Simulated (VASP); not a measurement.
Here is a VASP 6.6.1 calculation.

Contents of INCAR:

```
SYSTEM = Na3SBr
  PREC = Accurate
  ENCUT = 520
  EDIFF = 1E-6
  ISMEAR = 0
  SIGMA = 0.01
  LREAL = .False.
  LASPH = .True.
  NELM = 60
  ALGO = Normal
  ISIF = 2
  LWAVE = .False.
  LCHARG = .False.
  GGA = PE
  NBANDS = 25
```

Contents of KPOINTS:

```
Automatic mesh
0
Gamma
  4 4 4
  0 0 0
```

Contents of POSCAR:

```
Na3SBr
1.0
    5.3107946466      0.0000000000      0.0000000000
    0.0000000000      5.3107946466      0.0000000000
    0.0000000000      0.0000000000      5.3107946466
Br S Na
1 1 3
Direct
    0.0000000000      0.0000000000      0.0000000000
    0.5000000000      0.5000000000      0.5000000000
    0.5000000000      0.5000000000      0.0000000000
    0.5000000000      0.0000000000      0.5000000000
    0.0000000000      0.5000000000      0.5000000000
```

Potentials or basis: VASP PAW PBE potentials, release 64 (Br, S, Na_pv).

Run with:

```bash
$ cat potpaw_PBE.64/Br/POTCAR potpaw_PBE.64/S/POTCAR potpaw_PBE.64/Na_pv/POTCAR > POTCAR
$ mpirun -np 1 vasp_std > vasp.out
```

Problem. Predict the pressure.

Solution. -0.5 GPa.

Problem. Predict the band gap on the k mesh.

Solution. 2.47 eV.

Cost: the PBE single point behind this (5 atoms in its input) took 33 s of wall time on one MPI rank of Intel Xeon 8481C. The host was shared, so the time is rough.
